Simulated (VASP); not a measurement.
# CF4 in VASP: further runs

Runs on CF4. Level: PBE+D3(BJ). Tasks: single point.

Program: VASP 6.6.1. These are calculated values, not measurements. Logs are shortened: lines on timing, memory, paths and dates and some standing lists are left out, and cuts for length are marked.

### Step 1. The cell of the first run

The cell holds a disordered packing, 30 atoms: a = 6.468 Å, b = 6.468 Å, c = 6.468 Å, α = 90.00°, β = 90.00°, γ = 90.00°.

### Step 2. Single point, PBE+D3(BJ)

The input, INCAR:

```
PREC = Accurate
ENCUT = 520
EDIFF = 1E-6
ISMEAR = -1
SIGMA = 0.02
LREAL = F
LASPH = T
NELM = 120
ALGO = Normal
ISIF = 2
LWAVE = F
LCHARG = F
GGA = PE
IVDW = 12
NBANDS = 117
GGA_COMPAT = F
```

The input, KPOINTS:

```
regular mesh
0
Gamma
  1 1 1
```

The input, POSCAR:

```
CF4
1.0
    6.4684880000      0.0000000000      0.0000000000
    0.0000000000      6.4684880000      0.0000000000
    0.0000000000      0.0000000000      6.4684880000
C F
6 24
Direct
    0.2253385954      0.6262978303      0.0478937273
    0.9379935466      0.0335163333      0.8438911845
    0.7338654721      0.5167668240      0.2640648015
    0.5735652598     -0.0553452368      0.5101346713
    0.0905157434      0.4311672218      0.5903543456
    0.4412932358      0.1299840086      0.0442916490
    0.1953161233      0.8133121682      0.1255625735
    0.3055737291      0.4899908603      0.1830876087
    0.0451728441      0.5378072897      0.0072196161
    0.3424447877      0.6518370290     -0.1211102193
    1.0129724288      0.1524622137      0.9814194600
    0.7860260389      0.1272631255      0.7608114910
    1.0681630699     -0.0371493307      0.6907951286
    0.8794327206     -0.1371727056      0.9468827955
    0.5910036472      0.5103511052      0.4162951218
    0.8914911800      0.6151978639      0.3392755772
    0.8020576060      0.3259958123      0.2210872154
    0.6645757092      0.6169447945      0.0937467921
    0.5093462336      0.1466803370      0.5654799081
    0.4113635211     -0.1419342511      0.4041748242
    0.7464959354     -0.0539538761      0.4108224364
    0.5844333328     -0.1757443161      0.6842557333
    0.2045764018      0.3306182218      0.7379622564
   -0.1050168138      0.4616534807      0.6518215694
    0.1823919284      0.5978676933      0.5567607144
    0.0974570873      0.3034248498      0.4218760242
    0.5160866032      0.2984932491     -0.0459612818
    0.3246662899      0.1490611098      0.2081784800
    0.3400330958      0.0336554694     -0.0995595880
    0.5904007242     -0.0022261771      0.1121127534
```

Potentials or basis: VASP PAW PBE potentials, release 64 (C, F).

Run with:

```sh
cat potpaw_PBE.64/C/POTCAR potpaw_PBE.64/F/POTCAR > POTCAR
mpirun -np 1 vasp_gam > vasp.out
```

OUTCAR:

```text
PREC = Accurate
   ENCUT = 520
   EDIFF = 1E-6
   ISMEAR = -1
   LREAL = F
   LASPH = T
   NELM = 120
   ISIF = 2
   GGA = PE
   IVDW = 12
 IVDW          = 12

 ion  position               nearest neighbor table
   1  0.225  0.626  0.048-   7 1.32   9 1.32  10 1.34   8 1.35
   2  0.938  0.034  0.844-  11 1.27  12 1.27  14 1.34  13 1.38
   3  0.734  0.517  0.264-  16 1.30  17 1.34  15 1.35  18 1.35
   4  0.574  0.945  0.510-  21 1.29  22 1.37  20 1.37  19 1.42
   5  0.091  0.431  0.590-  25 1.25  24 1.34  26 1.37  23 1.37
   6  0.441  0.130  0.044-  29 1.30  28 1.31  27 1.33  30 1.36
   7  0.195  0.813  0.126-   1 1.32
   8  0.306  0.490  0.183-   1 1.35
   9  0.045  0.538  0.007-   1 1.32
  10  0.342  0.652  0.879-   1 1.34
  11  0.013  0.152  0.981-   2 1.27
  12  0.786  0.127  0.761-   2 1.27
[... 16 lines left out ...]
  29  0.340  0.034  0.900-   6 1.30
  30  0.590  0.998  0.112-   6 1.36

  LATTYP: Found a simple cubic cell.
 ALAT       =     6.4684880000

  Lattice vectors:

 A1 = (   6.4684880000,   0.0000000000,   0.0000000000)
 A2 = (   0.0000000000,   6.4684880000,   0.0000000000)
 A3 = (   0.0000000000,   0.0000000000,   6.4684880000)

Analysis of symmetry for initial positions (statically):
=====================================================================
 Subroutine PRICEL returns:
 Original cell was already a primitive cell.

 Routine SETGRP: Setting up the symmetry group for a
 simple cubic supercell.

 Subroutine GETGRP returns: Found  1 space group operations
 (whereof  1 operations were pure point group operations)
 out of a pool of 48 trial point group operations.

The static configuration has the point symmetry C_1 .

Analysis of symmetry for dynamics (positions and initial velocities):
=====================================================================
 Subroutine PRICEL returns:
 Original cell was already a primitive cell.

 Routine SETGRP: Setting up the symmetry group for a
 simple cubic supercell.

 Subroutine GETGRP returns: Found  1 space group operations
 (whereof  1 operations were pure point group operations)
 out of a pool of 48 trial point group operations.

The dynamic configuration has the point symmetry C_1 .

 Subroutine INISYM returns: Found  1 space group operations
 (whereof  1 operations are pure point group operations),
 and found     1 'primitive' translations

----------------------------------------------------------------------------------------

                                     Primitive cell

  volume of cell :     270.6502

  direct lattice vectors                    reciprocal lattice vectors
     6.468488000  0.000000000  0.000000000     0.154595633  0.000000000  0.000000000
     0.000000000  6.468488000  0.000000000     0.000000000  0.154595633  0.000000000
     0.000000000  0.000000000  6.468488000     0.000000000  0.000000000  0.154595633

  length of vectors
     6.468488000  6.468488000  6.468488000     0.154595633  0.154595633  0.154595633

  position of ions in fractional coordinates (direct lattice)
     0.225338595  0.626297830  0.047893727
     0.937993547  0.033516333  0.843891185
     0.733865472  0.516766824  0.264064801
     0.573565260  0.944654763  0.510134671
     0.090515743  0.431167222  0.590354346
     0.441293236  0.129984009  0.044291649
[... 22 lines left out ...]
     0.340033096  0.033655469  0.900440412
     0.590400724  0.997773823  0.112112753

  ion indices of the primitive-cell ions
   primitive index   ion index
                 1           1
                 2           2
                 3           3
                 4           4
                 5           5
                 6           6
[... 22 lines left out ...]
                29          29
                30          30

----------------------------------------------------------------------------------------

 KPOINTS: regular mesh

Automatic generation of k-mesh.
 Grid dimensions read from file:
 generate k-points for:    1    1    1

 Generating k-lattice:

  Cartesian coordinates                     Fractional coordinates (reciprocal lattice)
     0.154595633  0.000000000  0.000000000     1.000000000  0.000000000  0.000000000
     0.000000000  0.154595633  0.000000000     0.000000000  1.000000000  0.000000000
     0.000000000  0.000000000  0.154595633     0.000000000  0.000000000  1.000000000

  Length of vectors
     0.154595633  0.154595633  0.154595633

  Shift w.r.t. Gamma in fractional coordinates (k-lattice)
     0.000000000  0.000000000  0.000000000

 Subroutine IBZKPT returns following result:
 ===========================================

 Found      1 irreducible k-points:

 Following reciprocal coordinates:
            Coordinates               Weight
  0.000000  0.000000  0.000000      1.000000
   k-points           NKPTS =      1   k-points in BZ     NKDIM =      1   number of bands    NBANDS=    117
   number of dos      NEDOS =    301   number of ions     NIONS =     30
   total plane-waves  NPLWV = 110592
   dimension x,y,z NGX =    48 NGY =   48 NGZ =   48
   dimension x,y,z NGXF=    96 NGYF=   96 NGZF=   96
   ions per type =               6  24
   NGX,Y,Z   is equivalent  to a cutoff of  12.34, 12.34, 12.34 a.u.
   NGXF,Y,Z  is equivalent  to a cutoff of  24.67, 24.67, 24.67 a.u.
 SYSTEM =  unknown system
   PREC   = accura    normal or accurate (medium, high low for compatibility)
   ISTART =      0    job   : 0-new  1-cont  2-samecut
   ICHARG =      2    charge: 1-file 2-atom 10-const
   ISPIN  =      1    spin polarized calculation?
   LNONCOLLINEAR =      F non collinear calculations
   LSORBIT =      F    spin-orbit coupling
   LASPH  =      T    aspherical Exc in radial PAW
   ENCUT  =  520.0 eV  38.22 Ry    6.18 a.u.  12.03 12.03 12.03*2*pi/ulx,y,z
   NELM   =    120;   NELMIN=  2; NELMDL= -5     # of ELM steps
   EDIFF  = 0.1E-05   stopping-criterion for ELM
   LREAL  =      F    real-space projection
   EDIFFG = 0.1E-04   stopping-criterion for IOM
   NSW    =      0    number of steps for IOM
   IBRION =     -1    ionic relax: 0-MD 1-quasi-New 2-CG
   NFREE  =      0    steps in history (QN), initial steepest desc. (CG)
   ISIF   =      2    stress and relaxation
   ISYM   =      2    0-nonsym 1-usesym 2-fastsym
   POTIM  = 0.5000    time-step for ionic-motion
   TEBEG  =    0.0;   TEEND  =   0.0 temperature during run
   PSTRESS=    0.0 pullay stress
   NELECT =     192.0000    total number of electrons
   NUPDOWN=      -1.0000    fix difference up-down
   EMIN   =  10.00;   EMAX   =-10.00  energy-range for DOS
   EFERMI =   0.00;   METHOD = LEGACY
   ISMEAR =    -1;   SIGMA  =   0.02  broadening in eV -4-tet -1-fermi 0-gaus
   EFERMI_NEDOS =   21; number of points for ismear=-14 and -15
   IALGO  =     38    algorithm
   IMIX   =      4    mixing-type and parameters
     AMIX     =   0.40;   BMIX     =  1.00
     AMIX_MAG =   1.60;   BMIX_MAG =  1.00
  volume/ion in A,a.u.               =       9.02        60.88
  Fermi-wavevector in a.u.,A,eV,Ry     =   1.460066  2.759125 29.004798  2.131792
  Thomas-Fermi vector in A             =   2.576559
   LORBIT       =      0    0 simple, 1 ext, 2 COOP (PROOUT), +10 PAW based schemes
   GGA     = PE    functional components
   LHFCALC =     F    Hartree Fock is set to
   AEXX    =    0.0000 exact exchange contribution
   IVDW    =    12    specifies the selected vdW correction
   LEPSILON=     F    determine dielectric tensor
   LRPA    =     F    only Hartree local field effects (RPA)
 non-spin polarized calculation
  energy-cutoff  :      520.00
  volume of cell :      270.65
 maximum number of plane-waves:      3577
   NGX = 25   NGY = 25   NGZ = 25

 number of electron     192.0000047 magnetization

 Free energy of the ion-electron system (eV)
  ---------------------------------------------------
  ext. energy  EPLUGINS =         0.00000000
  ---------------------------------------------------
  free energy    TOTEN  =      -143.81404752 eV

  energy without entropy =     -143.81404752  energy(sigma->0) =     -143.81404752

 E-fermi :  -0.9322     XC(G=0): -10.1489

 val. band max:       -1.5126214118   @ k =   0.0000   0.0000   0.0000
 cond. band min:       7.9157672351   @ k =   0.0000   0.0000   0.0000
 fundamental gap:      9.4283886469
 Fermi energy:        -0.9322495578

 k-point     1 :       0.0000    0.0000    0.0000
  band No.  band energies     occupation
      1     -27.5854      2.00000
      2     -27.2880      2.00000
      3     -27.0591      2.00000
      4     -26.9331      2.00000
      5     -26.7603      2.00000
      6     -26.5583      2.00000
[... 100 lines left out ...]
    107      10.4713      0.00000
    108      10.6260      0.00000
 [bands above 108 left out]

------------------------ aborting loop because EDIFF is reached ----------------------------------------

 Edisp (eV)   -1.90745

 E8    (eV) :    -0.4514

  FORCE on cell =-STRESS in cart. coord.  units (eV):
  Direction    XX          YY          ZZ          XY          YZ          ZX
  --------------------------------------------------------------------------------------
  -------------------------------------------------------------------------------------
  Total      38.79484    32.11692    31.70984     4.80161     1.19903     8.78716
  in kB     229.65514   190.12363   187.71383    28.42424     7.09795    52.01765
  external pressure =      202.50 kB  Pullay stress =        0.00 kB

 VOLUME and BASIS-vectors are now :
 -----------------------------------------------------------------------------
  energy-cutoff  :      520.00
  volume of cell :      270.65
      direct lattice vectors                 reciprocal lattice vectors
     6.468488000  0.000000000  0.000000000     0.154595633  0.000000000  0.000000000
     0.000000000  6.468488000  0.000000000     0.000000000  0.154595633  0.000000000
     0.000000000  0.000000000  6.468488000     0.000000000  0.000000000  0.154595633

 POSITION                                       TOTAL-FORCE (eV/Angst)
 -----------------------------------------------------------------------------------
      1.45760      4.05120      0.30980         0.010915     -0.409612      0.136955
      6.06740      0.21680      5.45870         0.802004     -3.406979     -0.104150
      4.74700      3.34270      1.70810        -0.705653     -0.448630     -0.053833
      3.71010      6.11049      3.29980        -3.522476      0.171639      1.891284
      0.58550      2.78900      3.81870         0.062599     -3.792333      0.574825
      2.85450      0.84080      0.28650         0.916372     -1.838056     -0.039175
[... 22 lines left out ...]
      2.19950      0.21770      5.82449         0.011614     -0.535042     -1.337960
      3.81900      6.45409      0.72520         0.423319      1.101625     -1.382289
 -----------------------------------------------------------------------------------
    total drift:                               -0.002000     -0.002236      0.001101

  FREE ENERGIE OF THE ION-ELECTRON SYSTEM (eV)
  ---------------------------------------------------
  free  energy   TOTEN  =      -145.7215019624 eV

  energy  without entropy=     -145.7215019624  energy(sigma->0) =     -145.72150196
```

Run time: 39 s. Hardware: 1 thread of Intel Xeon 8259CL, shared host; peak memory 0.31 GiB.

Results:

* Free energy: -145.7215 eV
* Pressure: 20.2 GPa
* Largest force: 4.002 eV/Å
* Dispersion energy per atom: -0.064 eV

Forces on the atoms (eV/Å):
```
C    0.011 -0.410  0.137
C    0.802 -3.407 -0.104
C   -0.706 -0.449 -0.054
C   -3.522  0.172  1.891
C    0.063 -3.792  0.575
C    0.916 -1.838 -0.039
F   -0.384 -0.971  1.102
F    0.576  1.993 -0.097
F   -0.630  0.333 -1.222
F   -0.222 -0.546  0.862
F    1.488  1.598  1.755
F   -1.374  0.976 -1.111
F   -0.540  0.543  0.237
F   -0.396 -0.306 -0.818
F   -0.076 -0.335 -0.682
F    1.173  2.006 -0.324
F   -1.457 -0.003 -0.283
F    0.083 -0.896  1.063
F    0.517 -2.104 -1.344
F    1.376  0.597  0.755
F    0.865  0.266  0.259
F    0.753  0.716 -1.028
F   -0.800  0.263 -0.864
F    0.381 -0.260  0.658
F    1.270  3.355 -1.176
F   -0.508  0.331  1.415
F    0.409  0.229  0.888
F   -0.505  1.372  0.271
F    0.012 -0.535 -1.338
F    0.423  1.102 -1.382
```

Caveat: the k points lie up to 0.97 Å⁻¹ apart, too coarse for converged energies, forces and pressures; the atoms stand as in a frame of molecular dynamics.

### Step 3. Single point, PBE+D3(BJ)

This run uses another cell than the first one, of 9.41 Å³/atom.

The input, INCAR:

```
PREC = Accurate ; ENCUT = 520
EDIFF = 1E-6 ; ISMEAR = -1
SIGMA = 0.02 ; LREAL = F
LASPH = T ; NELM = 120
ALGO = Normal ; ISIF = 2
LWAVE = F ; LCHARG = T
GGA = PE ; IVDW = 12
LELF = T ; LVHAR = T
NBANDS = 117 ; GGA_COMPAT = F
```

The input, KPOINTS:

```
Automatic mesh
0
Gamma
  1 1 1
```

The input, POSCAR:

```
CF4
1.0
    6.5601730000      0.0000000000      0.0000000000
    0.0000000000      6.5601730000      0.0000000000
    0.0000000000      0.0000000000      6.5601730000
C F
6 24
Direct
    0.2094609395      0.6493273882      0.0515840055
    0.9132838418      0.0511724310      0.8819432049
    0.7271149709      0.4949259722      0.2538957433
    0.5570584800     -0.0203958036      0.5419826581
    0.1035186115      0.4381286896      0.5839785018
    0.4195621061      0.1207285235      0.0635349098
    0.1738063920      0.8088658638      0.1729375125
    0.2262592770      0.4779447127      0.1521606214
    0.0452122223      0.6474676811     -0.0649525554
    0.3561186572      0.6576350959     -0.0765376157
    1.0257808750      0.1699955169      0.9970773637
    0.7818543810      0.1743246710      0.7959088884
    1.0094550860     -0.0446024823      0.7324959266
    0.8501300194     -0.0782906183      1.0145311717
    0.5883686299      0.5236599706      0.4086934902
    0.8971562183      0.5993134632      0.2916386504
    0.7864731616      0.2932849484      0.2526152893
    0.6760492444      0.5877741334      0.0801808123
    0.5318304868      0.1774648321      0.5827590218
    0.3774748014     -0.0884427895      0.4603842002
    0.7444925614     -0.0534894430      0.4373665146
    0.6077888495     -0.1342495084      0.7130604635
    0.2020068678      0.3489389685      0.7423127408
   -0.0917506291      0.5075323471      0.6145722072
    0.2308323271      0.5644515777      0.5188887549
    0.0762937197      0.2832547251      0.4600945737
    0.5075475906      0.2856479547     -0.0073778542
    0.2865320777      0.1685626278      0.2084853555
    0.3270797889      0.0469652249     -0.0916591681
    0.5382327570     -0.0257005417      0.1352250924
```

Potentials or basis: VASP PAW PBE potentials, release 64 (C, F).

Run with:

```sh
cat potpaw_PBE.64/C/POTCAR potpaw_PBE.64/F/POTCAR > POTCAR
mpirun -np 1 vasp_gam > vasp.out
```

It took 52 s on 1 thread of Intel Xeon 8259CL, shared host; peak memory 0.33 GiB.

The run converged. Its results:

```
Free energy                : -145.5542 eV
Pressure                   : 19.4 GPa
Largest force              : 4.162 eV/Å
Dispersion energy per atom : -0.061 eV
```

Forces in eV/Å, atoms in the order of the input:
```
C   -2.406 -0.028 -0.276
C    1.286  0.845  0.186
C    1.501  0.581  0.948
C    1.614 -1.237  0.760
C   -1.821 -3.240  1.414
C   -0.904 -0.130  0.779
F    1.443  0.010  0.769
F   -0.125  0.558  0.821
F   -1.654 -1.340 -0.876
F    2.935  1.281 -1.103
F    0.739  1.655  0.158
F   -0.603  0.572 -0.073
F    0.894 -0.221 -0.758
F   -2.056 -1.793  0.550
F    0.580 -0.231 -1.722
F    0.482  0.472  0.819
F   -1.840  1.592 -0.678
F   -1.513 -1.491 -0.139
F   -0.450 -0.822 -1.021
F    2.218  0.024  1.043
F   -2.518  0.750 -0.282
F   -1.733  0.282 -0.692
F   -0.864  0.495  0.998
F    1.595  0.253  1.919
F    1.332  3.655 -1.480
F   -0.079 -1.236 -1.213
F    1.139  0.905  0.583
F    1.142 -0.559  0.932
F   -1.054 -1.913 -2.577
F    0.719  0.312  0.213
```

Stress tensor (GPa, compression positive):
```
20.16  5.03  3.15
 5.03 17.10 -0.12
 3.15 -0.12 20.85
```

Levels at points of the mesh, in eV from the Fermi level:
```tsv
k point	band 92	band 93	band 94	band 95	band 96	band 97	band 98	band 99	band 100	band 101
(0.00, 0.00, 0.00)	-0.76	-0.74	-0.68	-0.65	-0.55	8.17	8.87	9.58	10.11	10.50
```

Caveat: the k points lie up to 0.96 Å⁻¹ apart, too coarse for converged energies, forces and pressures; the atoms stand as in a frame of molecular dynamics.

[end of part 1 of 2]
